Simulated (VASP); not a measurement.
# TiAg (an interface model) in VASP: a series of runs

The runs below take TiAg (an interface model) through single point, with PBE.

Everything below comes from runs of VASP 6.6.1. Logs are shortened: lines on timing, memory, paths and dates and some standing lists are left out, and cuts for length are marked.

## (1) The cell of the first run

The cell holds layers of an interface, 8 atoms: a = 2.936 Å, b = 2.936 Å, c = 29.084 Å, α = 90.00°, β = 90.00°, γ = 120.00°.

## (2) Single point, PBE

The input, INCAR:

```
SYSTEM = TiAg
PREC = Accurate ; ENCUT = 400
EDIFF = 1E-6 ; ISMEAR = 1
SIGMA = 0.1 ; LREAL = .FALSE.
LASPH = .TRUE. ; NELM = 120
ALGO = Normal ; ISIF = 2
LWAVE = .FALSE. ; LCHARG = .FALSE.
LDIPOL = .TRUE. ; IDIPOL = 3
DIPOL = 0.5 0.5 0.490 ; GGA = PE
NBANDS = 56 ; GGA_COMPAT = .FALSE.
NELMDL = -8
```

The input, KPOINTS:

```
regular mesh
0
G
  10 10 1
  0 0 0
```

The input, POSCAR:

```
TiAg
1.0
    2.9361876875      0.0000000000      0.0000000000
   -1.4680938438      2.5428131277      0.0000000000
    0.0000000000      0.0000000000     29.0839259378
Ti Ag
4 4
Direct
    0.3333333333      0.6666666667      0.2062995214
    0.6666666667      0.3333333333      0.2802273859
    0.3333333333      0.6666666667      0.3642234213
    0.6666666667      0.3333333333      0.4405098297
    0.6666666667      0.3333333333      0.5341358193
    0.3333333333      0.6666666667      0.6169527088
    0.0000000000      1.0000000000      0.6983831729
    0.6666666667      0.3333333333      0.7803594968
```

Potentials or basis: VASP PAW PBE potentials, release 64 (Ti_sv, Ag).

Launch:

```bash
> cat potpaw_PBE.64/Ti_sv/POTCAR potpaw_PBE.64/Ag/POTCAR > POTCAR
> mpirun -np 1 vasp_std > vasp.out
```

OUTCAR:

```text
SYSTEM = TiAg
   PREC = Accurate
   ENCUT = 400
   EDIFF = 1E-6
   ISMEAR = 1
   LREAL = .FALSE.
   LASPH = .TRUE.
   NELM = 120
   ISIF = 2
   GGA = PE
   NELMDL = -8

 ion  position               nearest neighbor table
   1  0.333  0.667  0.206-   2 2.74   2 2.74   2 2.74
   2  0.667  0.333  0.280-   1 2.74   1 2.74   1 2.74
   3  0.333  0.667  0.364-   4 2.79   4 2.79   4 2.79
   4  0.667  0.333  0.441-   5 2.72   3 2.79   3 2.79   3 2.79
   5  0.667  0.333  0.534-   4 2.72   6 2.95   6 2.95   6 2.95
   6  0.333  0.667  0.617-   7 2.91   7 2.91   7 2.91   5 2.95   5 2.95   5 2.95
   7  0.000  0.000  0.698-   6 2.91   6 2.91   6 2.91   8 2.93   8 2.93   8 2.93
   8  0.667  0.333  0.780-   7 2.93   7 2.93   7 2.93

  LATTYP: Found a hexagonal cell.
 ALAT       =     2.9361876875
 C/A-ratio  =     9.9053361138

  Lattice vectors:

 A1 = (   2.9361876875,   0.0000000000,   0.0000000000)
 A2 = (  -1.4680938438,   2.5428131277,   0.0000000000)
 A3 = (   0.0000000000,   0.0000000000,  29.0839259378)

Analysis of symmetry for initial positions (statically):
=====================================================================
 Subroutine PRICEL returns:
 Original cell was already a primitive cell.

 Routine SETGRP: Setting up the symmetry group for a
 hexagonal supercell.

 Subroutine GETGRP returns: Found  6 space group operations
 (whereof  6 operations were pure point group operations)
 out of a pool of 24 trial point group operations.

The static configuration has the point symmetry C_3v.

Analysis of symmetry for dynamics (positions and initial velocities):
=====================================================================
 Subroutine PRICEL returns:
 Original cell was already a primitive cell.

 Routine SETGRP: Setting up the symmetry group for a
 hexagonal supercell.

 Subroutine GETGRP returns: Found  6 space group operations
 (whereof  6 operations were pure point group operations)
 out of a pool of 24 trial point group operations.

The dynamic configuration has the point symmetry C_3v.

 Subroutine INISYM returns: Found  6 space group operations
 (whereof  6 operations are pure point group operations),
 and found     1 'primitive' translations

----------------------------------------------------------------------------------------

                                     Primitive cell

  volume of cell :     217.1457

  direct lattice vectors                    reciprocal lattice vectors
     2.936187687  0.000000000  0.000000000     0.340577683  0.196632617  0.000000000
    -1.468093844  2.542813128  0.000000000     0.000000000  0.393265234  0.000000000
     0.000000000  0.000000000 29.083925938     0.000000000  0.000000000  0.034383254

  length of vectors
     2.936187687  2.936187688 29.083925938     0.393265234  0.393265234  0.034383254

  position of ions in fractional coordinates (direct lattice)
     0.333333333  0.666666667  0.206299521
     0.666666667  0.333333333  0.280227386
     0.333333333  0.666666667  0.364223421
     0.666666667  0.333333333  0.440509830
     0.666666667  0.333333333  0.534135819
     0.333333333  0.666666667  0.616952709
     0.000000000  0.000000000  0.698383173
     0.666666667  0.333333333  0.780359497

  ion indices of the primitive-cell ions
   primitive index   ion index
                 1           1
                 2           2
                 3           3
                 4           4
                 5           5
                 6           6
                 7           7
                 8           8

----------------------------------------------------------------------------------------

 KPOINTS: regular mesh

Automatic generation of k-mesh.
 Grid dimensions read from file:
 generate k-points for:   10   10    1

 Generating k-lattice:

  Cartesian coordinates                     Fractional coordinates (reciprocal lattice)
     0.034057768  0.019663262  0.000000000     0.100000000  0.000000000  0.000000000
     0.000000000  0.039326523  0.000000000     0.000000000  0.100000000  0.000000000
     0.000000000  0.000000000  0.034383254     0.000000000  0.000000000  1.000000000

  Length of vectors
     0.039326523  0.039326523  0.034383254

  Shift w.r.t. Gamma in fractional coordinates (k-lattice)
     0.000000000  0.000000000  0.000000000

 Subroutine IBZKPT returns following result:
 ===========================================

 Found     14 irreducible k-points:

 Following reciprocal coordinates:
            Coordinates               Weight
  0.000000  0.000000  0.000000      1.000000
  0.100000  0.000000  0.000000      6.000000
  0.200000  0.000000  0.000000      6.000000
  0.300000  0.000000  0.000000      6.000000
  0.400000  0.000000  0.000000      6.000000
  0.500000  0.000000  0.000000      3.000000
  0.100000  0.100000  0.000000      6.000000
  0.200000  0.100000  0.000000     12.000000
  0.300000  0.100000  0.000000     12.000000
  0.400000  0.100000  0.000000     12.000000
  0.200000  0.200000  0.000000      6.000000
  0.300000  0.200000  0.000000     12.000000
  0.400000  0.200000  0.000000      6.000000
  0.300000  0.300000  0.000000      6.000000
   k-points           NKPTS =     14   k-points in BZ     NKDIM =     14   number of bands    NBANDS=     56
   number of dos      NEDOS =    301   number of ions     NIONS =      8
   total plane-waves  NPLWV =  76800
   dimension x,y,z NGX =    20 NGY =   20 NGZ =  192
   dimension x,y,z NGXF=    40 NGYF=   40 NGZF=  384
   ions per type =               4   4
   NGX,Y,Z   is equivalent  to a cutoff of  11.32, 11.32, 10.97 a.u.
   NGXF,Y,Z  is equivalent  to a cutoff of  22.65, 22.65, 21.95 a.u.
 SYSTEM =  TiAg
   PREC   = accura    normal or accurate (medium, high low for compatibility)
   ISTART =      0    job   : 0-new  1-cont  2-samecut
   ICHARG =      2    charge: 1-file 2-atom 10-const
   ISPIN  =      1    spin polarized calculation?
   LNONCOLLINEAR =      F non collinear calculations
   LSORBIT =      F    spin-orbit coupling
   LASPH  =      T    aspherical Exc in radial PAW
   ENCUT  =  400.0 eV  29.40 Ry    5.42 a.u.   4.79  4.79 47.43*2*pi/ulx,y,z
   NELM   =    120;   NELMIN=  2; NELMDL= -8     # of ELM steps
   EDIFF  = 0.1E-05   stopping-criterion for ELM
   LREAL  =      F    real-space projection
   EDIFFG = 0.1E-04   stopping-criterion for IOM
   NSW    =      0    number of steps for IOM
   IBRION =     -1    ionic relax: 0-MD 1-quasi-New 2-CG
   NFREE  =      0    steps in history (QN), initial steepest desc. (CG)
   ISIF   =      2    stress and relaxation
   ISYM   =      2    0-nonsym 1-usesym 2-fastsym
   POTIM  = 0.5000    time-step for ionic-motion
   TEBEG  =    0.0;   TEEND  =   0.0 temperature during run
   PSTRESS=    0.0 pullay stress
   NELECT =      92.0000    total number of electrons
   NUPDOWN=      -1.0000    fix difference up-down
   EMIN   =  10.00;   EMAX   =-10.00  energy-range for DOS
   EFERMI =   0.00;   METHOD = LEGACY
   ISMEAR =     1;   SIGMA  =   0.10  broadening in eV -4-tet -1-fermi 0-gaus
   EFERMI_NEDOS =   21; number of points for ismear=-14 and -15
   IALGO  =     38    algorithm
   IMIX   =      4    mixing-type and parameters
     AMIX     =   0.40;   BMIX     =  1.00
     AMIX_MAG =   1.60;   BMIX_MAG =  1.00
  volume/ion in A,a.u.               =      27.14       183.17
  Fermi-wavevector in a.u.,A,eV,Ry     =   1.229571  2.323553 20.569904  1.511845
  Thomas-Fermi vector in A             =   2.364453
   LORBIT       =      0    0 simple, 1 ext, 2 COOP (PROOUT), +10 PAW based schemes
   GGA     = PE    functional components
   LHFCALC =     F    Hartree Fock is set to
   AEXX    =    0.0000 exact exchange contribution
   IVDW    =     0    specifies the selected vdW correction
   LEPSILON=     F    determine dielectric tensor
   LRPA    =     F    only Hartree local field effects (RPA)
 non-spin polarized calculation
 Methfessel and Paxton  Order N= 1 SIGMA  =   0.10
  energy-cutoff  :      400.00
  volume of cell :      217.15
 maximum number of plane-waves:      3972
 NGX is ok and might be reduce to    20
   NGX =  9   NGY =  9   NGZ = 95

 dipolmoment           0.000000      0.000000     -0.000146 electrons x Angstroem

 number of electron      91.9999982 magnetization

 dipolmoment           0.000000      0.000000      0.003943 electrons x Angstroem

 Free energy of the ion-electron system (eV)
  ---------------------------------------------------
  ext. energy  EPLUGINS =         0.00000000
  ---------------------------------------------------
  free energy    TOTEN  =       -40.47276522 eV

  energy without entropy =      -40.47028612  energy(sigma->0) =      -40.47193885

 E-fermi :   3.7897     XC(G=0):  -8.2555

 val. band max:        3.7840096244   @ k =   0.4000   0.2000   0.0000
 cond. band min:       3.7937678413   @ k =   0.4000   0.0000   0.0000
 fundamental gap:      0.0097582169
 Fermi energy:         3.7897436123

 k-point     1 :       0.0000    0.0000    0.0000
  band No.  band energies     occupation
      1     -53.2305      2.00000
      2     -53.0915      2.00000
      3     -53.0098      2.00000
      4     -52.8792      2.00000
      5     -29.7179      2.00000
      6     -29.5864      2.00000
[... 48 lines left out ...]
     55       4.7967     -0.00000
     56       4.7967     -0.00000

 k-point     2 :       0.1000    0.0000    0.0000
  band No.  band energies     occupation
      1     -53.2227      2.00000
      2     -53.0830      2.00000
      3     -53.0036      2.00000
      4     -52.8741      2.00000
      5     -29.7038      2.00000
      6     -29.5759      2.00000
[... 48 lines left out ...]
     55       4.7545     -0.00000
     56       4.8637     -0.00000

 k-point     3 :       0.2000    0.0000    0.0000
  band No.  band energies     occupation
      1     -53.2022      2.00000
      2     -53.0606      2.00000
      3     -52.9873      2.00000
      4     -52.8607      2.00000
      5     -29.6689      2.00000
      6     -29.5502      2.00000
[... 582 lines left out ...]
 k-point    13 :       0.4000    0.2000    0.0000
  band No.  band energies     occupation
      1     -53.1425      2.00000
      2     -52.9945      2.00000
      3     -52.9397      2.00000
      4     -52.8233      2.00000
      5     -29.6246      2.00000
      6     -29.6017      2.00000
[... 48 lines left out ...]
     55       6.4225      0.00000
     56       6.5384      0.00000

 k-point    14 :       0.3000    0.3000    0.0000
  band No.  band energies     occupation
      1     -53.1402      2.00000
      2     -52.9919      2.00000
      3     -52.9378      2.00000
      4     -52.8218      2.00000
      5     -29.5922      2.00000
      6     -29.5727      2.00000
[... 48 lines left out ...]
     55       6.5582      0.00000
     56       6.6870      0.00000

------------------------ aborting loop because EDIFF is reached ----------------------------------------

 vacuum level on the upper side and lower side of the slab       (xc-potential included)        -0.190        -0.352

  FORCE on cell =-STRESS in cart. coord.  units (eV):
  Direction    XX          YY          ZZ          XY          YZ          ZX
  --------------------------------------------------------------------------------------
  -------------------------------------------------------------------------------------
  Total       -1.5868072     -1.5868072     -0.8481087      0.0000000      0.0000000     -0.0000000
  in kB      -11.7080202    -11.7080202     -6.2576432      0.0000000      0.0000000     -0.0000000
  external PRESSURE =      -9.8912278 kB  Pullay stress =       0.0000000 kB

 VOLUME and BASIS-vectors are now :
 -----------------------------------------------------------------------------
  energy-cutoff  :      400.00
  volume of cell :      217.15
      direct lattice vectors                 reciprocal lattice vectors
     2.936187687  0.000000000  0.000000000     0.340577683  0.196632617  0.000000000
    -1.468093844  2.542813128  0.000000000     0.000000000  0.393265234  0.000000000
     0.000000000  0.000000000 29.083925938     0.000000000  0.000000000  0.034383254

 POSITION                                       TOTAL-FORCE (eV/Angst)
 -----------------------------------------------------------------------------------
     -0.00000      1.69521      6.00000        -0.000000      0.000000      0.016631
      1.46809      0.84760      8.15011         0.000000     -0.000000      0.040338
     -0.00000      1.69521     10.59305         0.000000      0.000000     -0.031092
      1.46809      0.84760     12.81176        -0.000000     -0.000000     -0.019632
      1.46809      0.84760     15.53477         0.000000      0.000000     -0.031197
     -0.00000      1.69521     17.94341         0.000000      0.000000      0.029360
      0.00000      0.00000     20.31172        -0.000000      0.000000      0.016418
      1.46809      0.84760     22.69592        -0.000000     -0.000000     -0.020826
 -----------------------------------------------------------------------------------
    total drift:                                0.000000     -0.000000     -0.000921

  FREE ENERGIE OF THE ION-ELECTRON SYSTEM (eV)
  ---------------------------------------------------
  free  energy   TOTEN  =       -40.4727652231 eV

  energy  without entropy=      -40.4702861172  energy(sigma->0) =      -40.47193885

 vacuum level on the upper side and lower side of the slab         7.935         7.780
```

Wall time 10 min (1 thread of Intel Xeon 8259CL, shared host); peak memory 0.31 GiB.

Results:

```
Free energy            : -40.4728 eV
Largest force          : 0.040 eV/Å
Band gap on the k mesh : zero (bands 46 and 47 overlap by 0.91 eV)
```

Forces in eV/Å, atoms in the order of the input:
```
Ti   0.000  0.000  0.017
Ti   0.000  0.000  0.040
Ti   0.000  0.000 -0.031
Ti   0.000  0.000 -0.020
Ag   0.000  0.000 -0.031
Ag   0.000  0.000  0.029
Ag   0.000  0.000  0.016
Ag   0.000  0.000 -0.021
```

Levels at points of the mesh, in eV from the Fermi level:
```tsv
k point	band 43	band 44	band 45	band 46	band 47	band 48
(0.00, 0.00, 0.00)	-2.81	-1.46	-0.25	0.02	0.34	0.60
(0.50, 0.00, 0.00)	-0.72	-0.34	0.26	0.42	0.63	0.81
```

## (3) Single point, PBE

The input, INCAR:

```
PREC = Accurate
ENCUT = 400
EDIFF = 1E-6
ISMEAR = 1
SIGMA = 0.1
LREAL = F
LASPH = T
NELM = 120
ALGO = Normal
ISIF = 2
LWAVE = F
LCHARG = F
LDIPOL = T
IDIPOL = 3
DIPOL = 0.5 0.5 0.490
GGA = PE
NBANDS = 56
GGA_COMPAT = F
NELMDL = -8
```

The input, KPOINTS:

```
regular mesh
0
Gamma
  15 15 1
```

The input, POSCAR:

```
TiAg
1.0
    2.9361876875      0.0000000000      0.0000000000
   -1.4680938438      2.5428131277      0.0000000000
    0.0000000000      0.0000000000     29.0839259378
Ti Ag
4 4
Direct
    0.3333333333      0.6666666667      0.2062995214
    0.6666666667      0.3333333333      0.2804006852
    0.3333333333      0.6666666667      0.3639696852
    0.6666666667      0.3333333333      0.4402105121
    0.6666666667      0.3333333333      0.5331858883
    0.3333333333      0.6666666667      0.6168147089
    0.0000000000      1.0000000000      0.6989069355
    0.6666666667      0.3333333333      0.7810489155
```

Potentials or basis: VASP PAW PBE potentials, release 64 (Ti_sv, Ag).

Launch:

```bash
> cat potpaw_PBE.64/Ti_sv/POTCAR potpaw_PBE.64/Ag/POTCAR > POTCAR
> mpirun -np 1 vasp_std > vasp.out
```

Wall time 16 min (1 thread of Intel Xeon 8259CL, shared host); peak memory 0.36 GiB.

It converged, with:

```yaml
Free_energy: -40.5011 eV
Largest_force: 0.013 eV/Å
Band_gap_on_the_k_mesh: zero (bands 46 and 47 overlap by 0.89 eV)
```

Forces in eV/Å, atoms in the order of the input:
```
Ti   0.000  0.000 -0.002
Ti   0.000  0.000  0.012
Ti   0.000  0.000 -0.010
Ti   0.000  0.000 -0.010
Ag   0.000  0.000  0.013
Ag   0.000  0.000  0.002
Ag   0.000  0.000 -0.001
Ag   0.000  0.000 -0.003
```

Levels at points of the mesh, in eV from the Fermi level:
```csv
k point,band 43,band 44,band 45,band 46,band 47,band 48,band 49,band 50
"(0.00, 0.00, 0.00)",-2.83,-1.53,-0.26,-0.07,0.34,0.58,0.58,0.66
```

The gap in the log of VASP goes by the Fermi energy; the results here count the filled bands.